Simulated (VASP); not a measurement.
# Si (P4_322) in VASP: notebook

Runs on Si. Level: PBE. Tasks: single point, relaxation of cell and atoms.

Everything below comes from runs of VASP 6.6.1. Logs are shortened: lines on timing, memory, paths and dates and some standing lists are left out, and cuts for length are marked.

### 1 The cell of the first run

It takes space group P4_322 (No. 95, tetragonal). Conventional cell: a = 6.997 Å, b = 6.997 Å, c = 3.776 Å, α = 90.00°, β = 90.00°, γ = 90.00°. Si (site symmetry 1) has 4 Si at 2.34 to 2.44 Å within 3.1 Å.

The cell was generated, and may not be a known phase.

### 2 Single point, PBE

INCAR

```
SYSTEM = Si
PREC = Accurate
ENCUT = 520
EDIFF = 1E-6
ISMEAR = 0
SIGMA = 0.1
LREAL = .False.
LASPH = .True.
NELM = 60
ALGO = Normal
ISIF = 2
LWAVE = .False.
LCHARG = .False.
GGA = PE
NBANDS = 26
```

KPOINTS

```
Automatic mesh
0
Gamma
  6 6 10
  0 0 0
```

POSCAR

```
Si
1.0
    6.9972418057      0.0000000000      0.0000000000
    0.0000000000      6.9972418057      0.0000000000
    0.0000000000      0.0000000000      3.7756453432
Si
8
Direct
    0.1051957214      0.3289936490      0.2415386635
    0.8948042786      0.6710063510      0.7415386635
    0.6710063510      0.1051957214      0.9915386635
    0.3289936490      0.8948042786      0.4915386635
    0.3289936490      0.1051957214      0.0084613365
    0.6710063510      0.8948042786      0.5084613365
    0.8948042786      0.3289936490      0.7584613365
    0.1051957214      0.6710063510      0.2584613365
```

Potentials or basis: VASP PAW PBE potentials, release 64 (Si).

Run with:

```sh
cat potpaw_PBE.64/Si/POTCAR > POTCAR
mpirun -np 1 vasp_std > vasp.out
```

OUTCAR:

```text
SYSTEM = Si
   PREC = Accurate
   ENCUT = 520
   EDIFF = 1E-6
   ISMEAR = 0
   LREAL = .False.
   LASPH = .True.
   NELM = 60
   ISIF = 2
   GGA = PE

 ion  position               nearest neighbor table
   1  0.105  0.329  0.242-   7 2.34   5 2.38   8 2.39   7 2.44
   2  0.895  0.671  0.742-   8 2.34   6 2.38   7 2.39   8 2.44
   3  0.671  0.105  0.992-   6 2.34   7 2.38   5 2.39   6 2.44
   4  0.329  0.895  0.492-   5 2.34   8 2.38   6 2.39   5 2.44
   5  0.329  0.105  0.008-   4 2.34   1 2.38   3 2.39   4 2.44
   6  0.671  0.895  0.508-   3 2.34   2 2.38   4 2.39   3 2.44
   7  0.895  0.329  0.758-   1 2.34   3 2.38   2 2.39   1 2.44
   8  0.105  0.671  0.258-   2 2.34   4 2.38   1 2.39   2 2.44

  LATTYP: Found a simple tetragonal cell.
 ALAT       =     6.9972418057
 C/A-ratio  =     0.5395905198

  Lattice vectors:

 A1 = (   6.9972418057,   0.0000000000,   0.0000000000)
 A2 = (   0.0000000000,   6.9972418057,   0.0000000000)
 A3 = (   0.0000000000,   0.0000000000,   3.7756453432)

Analysis of symmetry for initial positions (statically):
=====================================================================
 Subroutine PRICEL returns:
 Original cell was already a primitive cell.

 Routine SETGRP: Setting up the symmetry group for a
 simple tetragonal supercell.

 Subroutine GETGRP returns: Found  8 space group operations
 (whereof  2 operations were pure point group operations)
 out of a pool of 16 trial point group operations.

The static configuration has the point symmetry C_2 .
 The point group associated with its full space group is D_4 .

Analysis of symmetry for dynamics (positions and initial velocities):
=====================================================================
 Subroutine PRICEL returns:
 Original cell was already a primitive cell.

 Routine SETGRP: Setting up the symmetry group for a
 simple tetragonal supercell.

 Subroutine GETGRP returns: Found  8 space group operations
 (whereof  2 operations were pure point group operations)
 out of a pool of 16 trial point group operations.

The dynamic configuration has the point symmetry C_2 .
 The point group associated with its full space group is D_4 .

 Subroutine INISYM returns: Found  8 space group operations
 (whereof  2 operations are pure point group operations),
 and found     1 'primitive' translations

----------------------------------------------------------------------------------------

                                     Primitive cell

  volume of cell :     184.8609

  direct lattice vectors                    reciprocal lattice vectors
     6.997241806  0.000000000  0.000000000     0.142913455  0.000000000  0.000000000
     0.000000000  6.997241806  0.000000000     0.000000000  0.142913455  0.000000000
     0.000000000  0.000000000  3.775645343     0.000000000  0.000000000  0.264855385

  length of vectors
     6.997241806  6.997241806  3.775645343     0.142913455  0.142913455  0.264855385

  position of ions in fractional coordinates (direct lattice)
     0.105195721  0.328993649  0.241538664
     0.894804279  0.671006351  0.741538664
     0.671006351  0.105195721  0.991538664
     0.328993649  0.894804279  0.491538664
     0.328993649  0.105195721  0.008461336
     0.671006351  0.894804279  0.508461336
     0.894804279  0.328993649  0.758461336
     0.105195721  0.671006351  0.258461336

  ion indices of the primitive-cell ions
   primitive index   ion index
                 1           1
                 2           2
                 3           3
                 4           4
                 5           5
                 6           6
                 7           7
                 8           8

----------------------------------------------------------------------------------------

 KPOINTS: Automatic mesh

Automatic generation of k-mesh.
 Grid dimensions read from file:
 generate k-points for:    6    6   10

 Generating k-lattice:

  Cartesian coordinates                     Fractional coordinates (reciprocal lattice)
[... 58 lines left out ...]

 k-point     4 :       0.5000    0.0000    0.0000
  band No.  band energies     occupation
      1      -7.0058      2.00000
      2      -6.7963      2.00000
      3      -4.5208      2.00000
      4      -3.9676      2.00000
      5      -2.7506      2.00000
      6      -2.0284      2.00000
[... 18 lines left out ...]
     25       8.1077      0.00000
     26       8.6814      0.00000

 k-point     5 :       0.1667    0.1667    0.0000
  band No.  band energies     occupation
      1      -7.3152      2.00000
      2      -6.2631      2.00000
      3      -4.8551      2.00000
      4      -4.1047      2.00000
      5      -2.4661      2.00000
      6      -0.9745      2.00000
[... 18 lines left out ...]
     25       8.6055      0.00000
     26       8.8415      0.00000

 k-point     6 :       0.3333    0.1667    0.0000
  band No.  band energies     occupation
      1      -7.1501      2.00000
      2      -6.5415      2.00000
      3      -4.9491      2.00000
      4      -3.6524      2.00000
      5      -2.8421      2.00000
      6      -1.4597      2.00000
[... 427 lines left out ...]
 k-point    21 :       0.0000    0.0000    0.2000
  band No.  band energies     occupation
      1      -7.0612      2.00000
      2      -5.5740      2.00000
      3      -4.4334      2.00000
      4      -4.3112      2.00000
      5      -1.6201      2.00000
      6      -1.5914      2.00000
[... 18 lines left out ...]
     25       8.8319      0.00000
     26       9.0767      0.00000

 k-point    22 :       0.1667    0.0000    0.2000
  band No.  band energies     occupation
      1      -7.0024      2.00000
      2      -5.7777      2.00000
      3      -4.3491      2.00000
      4      -4.1457      2.00000
      5      -2.1218      2.00000
      6      -1.6461      2.00000
[... 18 lines left out ...]
     25       8.6970      0.00000
     26       9.1443      0.00000

 k-point    23 :       0.3333    0.0000    0.2000
  band No.  band energies     occupation
      1      -6.8323      2.00000
      2      -6.1530      2.00000
      3      -4.2453      2.00000
      4      -3.7909      2.00000
      5      -2.5638      2.00000
      6      -1.9915      2.00000
[... 18 lines left out ...]
     25       8.5693      0.00000
     26       9.2635      0.00000

 k-point    24 :       0.5000    0.0000    0.2000
  band No.  band energies     occupation
      1      -6.6363      2.00000
      2      -6.4300      2.00000
      3      -4.1881      2.00000
      4      -3.6044      2.00000
      5      -2.7410      2.00000
      6      -2.1707      2.00000
[... 18 lines left out ...]
     25       8.3356      0.00000
     26       9.2024      0.00000

 [... further k-points ...]
[... 5 lines left out ...]
  --------------------------------------------------------------------------------------
  -------------------------------------------------------------------------------------
  Total       -0.0619498     -0.0619498     -0.0617258      0.0000000      0.0000000     -0.0000000
  in kB       -0.5369152     -0.5369152     -0.5349732      0.0000000      0.0000000     -0.0000000
  external PRESSURE =      -0.5362679 kB  Pullay stress =       0.0000000 kB

 VOLUME and BASIS-vectors are now :
 -----------------------------------------------------------------------------
  energy-cutoff  :      520.00
  volume of cell :      184.86
      direct lattice vectors                 reciprocal lattice vectors
     6.997241806  0.000000000  0.000000000     0.142913455  0.000000000  0.000000000
     0.000000000  6.997241806  0.000000000     0.000000000  0.142913455  0.000000000
     0.000000000  0.000000000  3.775645343     0.000000000  0.000000000  0.264855385

 POSITION                                       TOTAL-FORCE (eV/Angst)
 -----------------------------------------------------------------------------------
      0.73608      2.30205      0.91196        -0.004131      0.001651     -0.004554
      6.26116      4.69519      2.79979         0.004131     -0.001651     -0.004554
      4.69519      0.73608      3.74370        -0.001651     -0.004131     -0.004554
      2.30205      6.26116      1.85588         0.001651      0.004131     -0.004554
      2.30205      0.73608      0.03195         0.001651     -0.004131      0.004554
      4.69519      6.26116      1.91977        -0.001651      0.004131      0.004554
      6.26116      2.30205      2.86368         0.004131      0.001651      0.004554
      0.73608      4.69519      0.97586        -0.004131     -0.001651      0.004554
 -----------------------------------------------------------------------------------
    total drift:                                0.000000     -0.000000      0.000000

  FREE ENERGIE OF THE ION-ELECTRON SYSTEM (eV)
  ---------------------------------------------------
  free  energy   TOTEN  =       -40.2957202633 eV

  energy  without entropy=      -40.2920608032  energy(sigma->0) =      -40.29389053
```

It took 4.2 min on 1 thread of Intel Xeon Platinum 8488C (Sapphire Rapids), shared host; peak memory 0.38 GiB.

Results:

```yaml
Free_energy: -40.2957 eV
Pressure: -0.1 GPa
Largest_force: 0.006 eV/Å
Band_gap_on_the_k_mesh: 0.01 eV (least direct gap 0.28 eV)
```

Forces on the atoms (eV/Å):
```
Si  -0.004  0.002 -0.005
Si   0.004 -0.002 -0.005
Si  -0.002 -0.004 -0.005
Si   0.002  0.004 -0.005
Si   0.002 -0.004  0.005
Si  -0.002  0.004  0.005
Si   0.004  0.002  0.005
Si  -0.004 -0.002  0.005
```

Levels at points of the mesh, in eV from the valence-band top:
```csv
k point,band 12,band 13,band 14,band 15,band 16,band 17,band 18,band 19,band 20,band 21
"(0.00, 0.00, 0.00)",-1.13,-0.56,-0.56,-0.36,0.00,1.08,1.08,1.14,2.59,2.59
"(0.50, 0.00, 0.00)",-2.03,-1.52,-1.16,-0.54,-0.14,0.95,1.71,1.94,2.27,2.43
"(0.50, 0.50, 0.00)",-2.20,-1.19,-0.55,-0.46,-0.46,0.24,0.71,1.11,2.15,2.15
"(0.00, 0.00, 0.50)",-3.09,-2.39,-2.39,-2.09,-2.09,1.32,1.32,1.46,1.46,3.69
"(0.50, 0.00, 0.50)",-3.26,-1.94,-1.94,-0.96,-0.96,0.22,0.22,1.86,1.86,2.52
"(0.50, 0.50, 0.50)",-2.72,-2.58,-2.58,-1.41,-1.41,0.80,0.80,1.12,1.12,2.67
```

Caveat: the smearing spreads over this small gap. A k mesh can miss the band edges.

### 3 Relaxation of cell and atoms, PBE

This run uses another cell than the first one, of 18.60 Å³/atom.

INCAR

```
SYSTEM = Si
PREC = Accurate ; ENCUT = 600
EDIFF = 1E-6 ; ISMEAR = 0
SIGMA = 0.1 ; LREAL = .False.
LASPH = .True. ; NELM = 100
ALGO = Normal ; ISIF = 3
LWAVE = .False. ; LCHARG = .False.
GGA = PE ; IBRION = 2
NSW = 90 ; EDIFFG = -0.04
```

KPOINTS

```
Automatic mesh
0
Gamma
  4 4 6
  0 0 0
```

POSCAR

```
Si
1.0
    6.5286117500      0.0000000000      0.0000000000
    0.0000000000      6.5286117500      0.0000000000
    0.0000000000      0.0000000000      3.4909491700
Si
8
Direct
    0.1032208100      0.3296015700      0.2416469600
    0.8967791900      0.6703984300      0.7416469600
    0.6703984300      0.1032208100      0.9916469600
    0.3296015700      0.8967791900      0.4916469600
    0.3296015700      0.1032208100      0.0083530400
    0.6703984300      0.8967791900      0.5083530400
    0.8967791900      0.3296015700      0.7583530400
    0.1032208100      0.6703984300      0.2583530400
```

Potentials or basis: VASP PAW PBE potentials, release 64 (Si).

Run with:

```sh
cat potpaw_PBE.64/Si/POTCAR > POTCAR
mpirun -np 1 vasp_std > vasp.out
```

It took 7.6 min on 1 thread of Intel Xeon Platinum 8488C (Sapphire Rapids), shared host; peak memory 0.3 GiB.

Results (log left out):

- Free energy: -40.2926 eV
- Relaxed volume: 23.12 Å³/atom
- Relaxed cell: a = 7.001 Å, b = 7.001 Å, c = 3.773 Å, α = 90.00°, β = 90.00°, γ = 90.00°
- Space group after relaxing (to 0.1 Å): P4_322 (No. 95)
- Energy gained by relaxing: 300.7 meV/atom
- Ionic steps: 10
- Pressure after relaxing: -0.1 GPa
- Largest force after relaxing: 0.036 eV/Å
- Band gap on the k mesh: 0.01 eV (least direct gap 0.68 eV)

Forces in eV/Å, atoms in the order of the input:
```
Si  -0.036 -0.002  0.005
Si   0.036  0.002  0.005
Si   0.002 -0.036  0.005
Si  -0.002  0.036  0.005
Si  -0.002 -0.036 -0.005
Si   0.002  0.036 -0.005
Si   0.036 -0.002 -0.005
Si  -0.036  0.002 -0.005
```

Stress tensor (GPa, compression positive):
```
-0.15  0.00  0.00
 0.00 -0.15  0.00
 0.00  0.00 -0.04
```

The path:
```tsv
step	energy change (eV)	largest force (eV/Å)	pressure (GPa)	volume (Å³)
1	0.0000	2.0423	24.91	148.79
2	-0.3749	1.4741	-9.23	220.10
3	-2.2836	0.6439	0.47	179.61
4	-2.2863	0.6066	0.86	178.76
5	-2.2866	0.5782	1.16	178.12
6	-2.3806	0.2853	0.15	182.42
7	-2.3889	0.2770	-0.17	184.17
8	-2.4049	0.0463	0.12	184.37
9	-2.4050	0.0441	0.14	184.38
10	-2.4060	0.0360	-0.12	184.92
```

Final structure:
```
Si
1.0
     7.00127    0.00000    0.00000
     0.00000    7.00127    0.00000
     0.00000    0.00000    3.77260
Si
8
Direct
  0.10549 0.32914 0.24144
  0.89451 0.67086 0.74144
  0.67086 0.10549 0.99144
  0.32914 0.89451 0.49144
  0.32914 0.10549 0.00856
  0.67086 0.89451 0.50856
  0.89451 0.32914 0.75856
  0.10549 0.67086 0.25856
```

Levels at points of the mesh, in eV from the valence-band top:
| k point | band 13 | band 14 | band 15 | band 16 | band 17 | band 18 | band 19 | band 20 |
| --- | --- | --- | --- | --- | --- | --- | --- | --- |
| (0.00, 0.00, 0.00) | -0.58 | -0.58 | -0.36 | 0.00 | 1.07 | 1.07 | 1.12 | 2.57 |
| (0.50, 0.00, 0.00) | -1.55 | -1.19 | -0.53 | -0.14 | 0.95 | 1.70 | 1.92 | 2.25 |
| (0.50, 0.50, 0.00) | -1.22 | -0.58 | -0.46 | -0.46 | 0.22 | 0.70 | 1.11 | 2.13 |
| (0.00, 0.00, 0.50) | -2.41 | -2.41 | -2.12 | -2.12 | 1.28 | 1.28 | 1.44 | 1.44 |
| (0.50, 0.00, 0.50) | -1.96 | -1.96 | -0.98 | -0.98 | 0.19 | 0.19 | 1.83 | 1.83 |
| (0.50, 0.50, 0.50) | -2.60 | -2.60 | -1.44 | -1.44 | 0.77 | 0.77 | 1.10 | 1.10 |

Caveat: the volume moved by over 15 % at a fixed basis, so the end points are rough; the smearing spreads over this small gap.

### 4 Relaxation of cell and atoms, PBE

INCAR

```
  PREC = Accurate
  ENCUT = 600
  EDIFF = 1E-6
  ISMEAR = 0
  SIGMA = 0.1
  LREAL = False
  LASPH = True
  NELM = 60
  ALGO = Normal
  ISIF = 3
  LWAVE = False
  LCHARG = False
  GGA = PE
  IBRION = 2
  NSW = 100
  EDIFFG = -0.01
```

KPOINTS

```
regular mesh
0
Gamma
  6 6 10
```

POSCAR

```
Si
1.0
    7.0048976050      0.0000000000      0.0000000000
    0.0000000000      7.0048976050      0.0000000000
    0.0000000000      0.0000000000      3.7626202117
Si
8
Direct
    0.1057051255      0.3291973338      0.2415766655
    0.8942948745      0.6708026662      0.7415766655
    0.6708026662      0.1057051255      0.9915766655
    0.3291973338      0.8942948745      0.4915766655
    0.3291973338      0.1057051255      0.0084233345
    0.6708026662      0.8942948745      0.5084233345
    0.8942948745      0.3291973338      0.7584233345
    0.1057051255      0.6708026662      0.2584233345
```

Run with:

```sh
cat potpaw_PBE.64/Si/POTCAR > POTCAR
mpirun -np 1 vasp_std > vasp.out
```

It took 7.5 min on 1 thread of Intel Xeon Platinum 8488C (Sapphire Rapids), shared host; peak memory 0.42 GiB.

It converged, with:

```yaml
Free_energy: -40.2963 eV
Relaxed_volume: 23.10 Å³/atom
Relaxed_cell: a = 6.996 Å, b = 6.996 Å, c = 3.776 Å, α = 90.00°, β = 90.00°, γ = 90.00°
Space_group_after_relaxing_to_0.1_Å: P4_322 (No. 95)
Energy_gained_by_relaxing: 0.1 meV/atom
Ionic_steps: 4
Pressure_after_relaxing: 0.0 GPa
Largest_force_after_relaxing: 0.009 eV/Å
Band_gap_on_the_k_mesh: 0.01 eV (least direct gap 0.28 eV)
```

Forces on the atoms (eV/Å):
```
Si  -0.007 -0.005 -0.003
Si   0.007  0.005 -0.003
Si   0.005 -0.007 -0.003
Si  -0.005  0.007 -0.003
Si  -0.005 -0.007  0.003
Si   0.005  0.007  0.003
Si   0.007 -0.005  0.003
Si  -0.007  0.005  0.003
```

Step by step:
| step | energy change (eV) | largest force (eV/Å) | pressure (GPa) | volume (Å³) |
| --- | --- | --- | --- | --- |
| 1 | 0.0000 | 0.0315 | -0.02 | 184.63 |
| 2 | -0.0006 | 0.0206 | 0.04 | 184.56 |
| 3 | -0.0007 | 0.0266 | 0.08 | 184.52 |
| 4 | -0.0010 | 0.0087 | -0.03 | 184.82 |

Final structure:
```yaml
crystal:
  lattice:
    - [6.99643, 0.00000, 0.00000]
    - [0.00000, 6.99643, 0.00000]
    - [0.00000, 0.00000, 3.77572]
  atoms:
    - { symbol: Si, position: [0.10523, 0.32905, 0.24152] }
    - { symbol: Si, position: [0.89477, 0.67095, 0.74152] }
    - { symbol: Si, position: [0.67095, 0.10523, 0.99152] }
    - { symbol: Si, position: [0.32905, 0.89477, 0.49152] }
    - { symbol: Si, position: [0.32905, 0.10523, 0.00848] }
    - { symbol: Si, position: [0.67095, 0.89477, 0.50848] }
    - { symbol: Si, position: [0.89477, 0.32905, 0.75848] }
    - { symbol: Si, position: [0.10523, 0.67095, 0.25848] }
```

Levels at points of the mesh, in eV from the valence-band top:
```
           k point  band 12  band 13  band 14  band 15  band 16  band 17  band 18  band 19  band 20  band 21
(0.00, 0.00, 0.00)    -1.13    -0.56    -0.56    -0.36     0.00     1.08     1.08     1.14     2.59     2.59
(0.50, 0.00, 0.00)    -2.03    -1.52    -1.17    -0.54    -0.14     0.95     1.70     1.94     2.27     2.42
(0.50, 0.50, 0.00)    -2.21    -1.20    -0.55    -0.46    -0.46     0.24     0.70     1.11     2.15     2.15
(0.00, 0.00, 0.50)    -3.09    -2.39    -2.39    -2.09    -2.09     1.31     1.31     1.46     1.46     3.69
(0.50, 0.00, 0.50)    -3.26    -1.95    -1.95    -0.96    -0.96     0.22     0.22     1.85     1.85     2.52
(0.50, 0.50, 0.50)    -2.72    -2.58    -2.58    -1.41    -1.41     0.79     0.79     1.12     1.12     2.67
```

Caveat: the smearing spreads over this small gap. A k mesh can miss the band edges.

### 5 Summary

```tsv
task	cell	k mesh	cutoff (eV)	gap on the mesh (eV)	pressure (GPa)	relaxed volume (Å³/atom)	largest force (eV/Å)
single point	a = 6.997, b = 6.997, c = 3.776 Å, 8 atoms, atomic positions A	6 × 6 × 10	520	0.01	-0.1	-	0.01
relaxation of cell and atoms	relaxed from a = 6.529, b = 6.529, c = 3.491 Å, 8 atoms, atomic positions B	4 × 4 × 6	600	0.01	-0.1	23.12	0.04
relaxation of cell and atoms	relaxed from a = 7.005, b = 7.005, c = 3.763 Å, 8 atoms, atomic positions C	6 × 6 × 10	600	0.01	0.0	23.10	0.01
```

Alike in all rows: level PBE; potentials or basis VASP PAW PBE potentials, release 64 (Si); no spin polarisation; smearing gaussian 0.1 eV.

Caveats: the smearing spreads over this small gap; the volume moved by over 15 % at a fixed basis, so the end points are rough (at least some runs).

Absolute energies hang on the potentials; compare differences alone.
